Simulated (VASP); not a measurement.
# B (C2/m) in VASP: single point with PBEsol

Aim: the single point of B with PBEsol.

Everything below comes from runs of VASP 6.6.1. Logs are shortened: lines on timing, memory, paths and dates and some standing lists are left out, and cuts for length are marked.

### 1 The cell of the first run

Symmetry: C2/m, No. 12, monoclinic system. Conventional cell: a = 6.453 Å, b = 2.887 Å, c = 3.162 Å, α = 90.00°, β = 97.07°, γ = 90.00°. Within 2.4 Å of B (site symmetry m) lie 7 B at 1.71 to 2.35 Å. B (site symmetry m) has 6 B at 1.72 to 1.80 Å within 2.3 Å.

### 2 Single point, PBEsol

File INCAR:

```
SYSTEM = B
PREC     = Accurate       ! precision mode
ENCUT    = 500            ! plane-wave cutoff, eV
EDIFF    = 1E-6           ! SCF threshold, eV
ISMEAR   = 0              ! smearing method
SIGMA    = 0.1            ! smearing width, eV
LREAL    = .False.        ! projectors in reciprocal space
LASPH    = .True.         ! aspherical terms in the spheres
NELM     = 120            ! most SCF steps
ALGO     = Normal         ! electronic algorithm
ISIF     = 2              ! what is computed and relaxed
LWAVE    = .False.        ! write WAVECAR
LCHARG   = .True.         ! write CHGCAR
GGA      = PS             ! functional
LELF     = .True.         ! ELF
LVHAR    = .True.       
NBANDS   = 14             ! bands
GGA_COMPAT= .False.
```

File KPOINTS:

```
Automatic mesh
0
Gamma
  6 6 6
  0 0 0
```

File POSCAR:

```
B
1.0
    3.2266584734     -1.4432960500      0.0000000000
    3.2266584734      1.4432960500      0.0000000000
   -0.3893864638      0.0000000000      3.1384287635
B
4
Direct
    0.1261854863      0.1261854863      0.1220053025
    0.8738145137      0.8738145137      0.8779946975
    0.2392757259      0.2392757259      0.6442717613
    0.7607242741      0.7607242741      0.3557282387
```

Potentials or basis: VASP PAW PBE potentials, release 64 (B).

Started as:

```sh
$ cat potpaw_PBE.64/B/POTCAR > POTCAR
$ mpirun -np 1 vasp_std > vasp.out
```

OUTCAR:

```text
SYSTEM = B
   PREC = Accurate
   ENCUT = 500
   EDIFF = 1E-6
   ISMEAR = 0
   LREAL = .False.
   LASPH = .True.
   NELM = 120
   ISIF = 2
   GGA = PS

 ion  position               nearest neighbor table
   1  0.126  0.126  0.122-   2 1.71   3 1.72   3 1.76   4 1.80   4 1.80
   2  0.874  0.874  0.878-   1 1.71   4 1.72   4 1.76   3 1.80   3 1.80
   3  0.239  0.239  0.644-   1 1.72   4 1.72   4 1.72   1 1.76   2 1.80   2 1.80
   4  0.761  0.761  0.356-   2 1.72   3 1.72   3 1.72   2 1.76   1 1.80   1 1.80

  LATTYP: Found a base centered monoclinic cell.
 ALAT       =     6.4533169468
 B/A-ratio  =     0.4473036306
 C/A-ratio  =     0.4900568540
 COS(beta)  =    -0.1231264582

  Lattice vectors:

 A1 = (   3.2266584734,  -1.4432960500,   0.0000000000)
 A2 = (   3.2266584734,   1.4432960500,   0.0000000000)
 A3 = (  -0.3893864638,   0.0000000000,   3.1384287635)

Analysis of symmetry for initial positions (statically):
=====================================================================
 Subroutine PRICEL returns:
 Original cell was already a primitive cell.

 Routine SETGRP: Setting up the symmetry group for a
 base centered monoclinic supercell.

 Subroutine GETGRP returns: Found  4 space group operations
 (whereof  4 operations were pure point group operations)
 out of a pool of  4 trial point group operations.

The static configuration has the point symmetry C_2h.

Analysis of symmetry for dynamics (positions and initial velocities):
=====================================================================
 Subroutine PRICEL returns:
 Original cell was already a primitive cell.

 Routine SETGRP: Setting up the symmetry group for a
 base centered monoclinic supercell.

 Subroutine GETGRP returns: Found  4 space group operations
 (whereof  4 operations were pure point group operations)
 out of a pool of  4 trial point group operations.

The dynamic configuration has the point symmetry C_2h.

 Subroutine INISYM returns: Found  4 space group operations
 (whereof  4 operations are pure point group operations),
 and found     1 'primitive' translations

----------------------------------------------------------------------------------------

                                     Primitive cell

  volume of cell :      29.2315

  direct lattice vectors                    reciprocal lattice vectors
     3.226658473 -1.443296050  0.000000000     0.154959071 -0.346429272  0.019225851
     3.226658473  1.443296050  0.000000000     0.154959071  0.346429272  0.019225851
    -0.389386464  0.000000000  3.138428763     0.000000000  0.000000000  0.318630778
[... 104 lines left out ...]
   EFERMI_NEDOS =   21; number of points for ismear=-14 and -15
   IALGO  =     38    algorithm
   IMIX   =      4    mixing-type and parameters
     AMIX     =   0.40;   BMIX     =  1.00
     AMIX_MAG =   1.60;   BMIX_MAG =  1.00
  volume/ion in A,a.u.               =       7.31        49.32
  Fermi-wavevector in a.u.,A,eV,Ry     =   1.216704  2.299238 20.141645  1.480369
  Thomas-Fermi vector in A             =   2.352049
   LORBIT       =      0    0 simple, 1 ext, 2 COOP (PROOUT), +10 PAW based schemes
   GGA     = PS    functional components
   LHFCALC =     F    Hartree Fock is set to
   AEXX    =    0.0000 exact exchange contribution
   IVDW    =     0    specifies the selected vdW correction
   LEPSILON=     F    determine dielectric tensor
   LRPA    =     F    only Hartree local field effects (RPA)
 non-spin polarized calculation
 Gauss-broadening in eV      SIGMA  =   0.10
  energy-cutoff  :      500.00
  volume of cell :       29.23
 maximum number of plane-waves:       759
 NGX is ok and might be reduce to    28

 number of electron      12.0000000 magnetization

 Free energy of the ion-electron system (eV)
  ---------------------------------------------------
  ext. energy  EPLUGINS =         0.00000000
  ---------------------------------------------------
  free energy    TOTEN  =       -27.23813483 eV

  energy without entropy =      -27.23510216  energy(sigma->0) =      -27.23661849

 E-fermi :   6.3009     XC(G=0): -11.6713

 val. band max:        6.2780245910   @ k =   0.1667  -0.0000   0.5000
 cond. band min:       6.3254095525   @ k =  -0.1667  -0.1667   0.3333
 fundamental gap:      0.0473849616
 Fermi energy:         6.3008736618

 k-point     1 :       0.0000    0.0000    0.0000
  band No.  band energies     occupation
      1      -9.7333      2.00000
      2       0.2372      2.00000
      3       0.6119      2.00000
      4       1.8487      2.00000
      5       2.5312      2.00000
      6       3.5015      2.00000
      7       8.7955      0.00000
      8       9.9027      0.00000
      9      11.4662      0.00000
     10      13.3415      0.00000
     11      16.4486      0.00000
     12      16.8746      0.00000
     13      16.9024      0.00000
     14      18.1627      0.00000
[... 377 lines left out ...]
      1      -7.9256      2.00000
      2      -2.5899      2.00000
      3      -0.7001      2.00000
      4       1.3242      2.00000
      5       2.6560      2.00000
      6       4.0498      2.00000
      7       6.1215      1.98882
      8      10.9037      0.00000
      9      11.9715      0.00000
     10      14.5967      0.00000
     11      14.8750      0.00000
     12      17.1325      0.00000
     13      18.1228      0.00000
     14      18.7908      0.00000

 [... further k-points ...]

------------------------ aborting loop because EDIFF is reached ----------------------------------------

  FORCE on cell =-STRESS in cart. coord.  units (eV):
  Direction    XX          YY          ZZ          XY          YZ          ZX
  --------------------------------------------------------------------------------------
  -------------------------------------------------------------------------------------
  Total        0.3039686     -0.2198616      0.0324859      0.0000000      0.0000000      0.0043749
  in kB       16.6605214    -12.0506158      1.7805503      0.0000000      0.0000000      0.2397892
  external PRESSURE =       2.1301519 kB  Pullay stress =       0.0000000 kB

 VOLUME and BASIS-vectors are now :
 -----------------------------------------------------------------------------
  energy-cutoff  :      500.00
  volume of cell :       29.23
      direct lattice vectors                 reciprocal lattice vectors
     3.226658473 -1.443296050  0.000000000     0.154959071 -0.346429272  0.019225851
     3.226658473  1.443296050  0.000000000     0.154959071  0.346429272  0.019225851
    -0.389386464  0.000000000  3.138428763     0.000000000  0.000000000  0.318630778

 POSITION                                       TOTAL-FORCE (eV/Angst)
 -----------------------------------------------------------------------------------
      0.76681      0.00000      0.38290         0.031341      0.000000     -0.013415
      5.29712      0.00000      2.75552        -0.031341      0.000000      0.013415
      1.29325      0.00000      2.02200        -0.010333      0.000000      0.007336
      4.77068      0.00000      1.11643         0.010333      0.000000     -0.007336
 -----------------------------------------------------------------------------------
    total drift:                                0.000000     -0.000000      0.000000

  FREE ENERGIE OF THE ION-ELECTRON SYSTEM (eV)
  ---------------------------------------------------
  free  energy   TOTEN  =       -27.2381348258 eV

  energy  without entropy=      -27.2351021588  energy(sigma->0) =      -27.23661849
```

Run time: 24 s. Hardware: 1 thread of Intel Xeon 8259CL, shared host; peak memory 0.15 GiB.

What came out:

```yaml
Free_energy: -27.2381 eV
Pressure: 0.2 GPa
Largest_force: 0.034 eV/Å
Band_gap_on_the_k_mesh: zero (bands 6 and 7 overlap by 3.51 eV)
```

Forces on the atoms (eV/Å):
```
B    0.031  0.000 -0.013
B   -0.031  0.000  0.013
B   -0.010  0.000  0.007
B    0.010  0.000 -0.007
```

Caveat: the k points lie up to 0.40 Å⁻¹ apart, too coarse for converged energies and pressures of a metal; the PAW data sets were made with another functional, which shifts forces and pressure a little.

The gap in the log of VASP goes by the Fermi energy; the results here count the filled bands.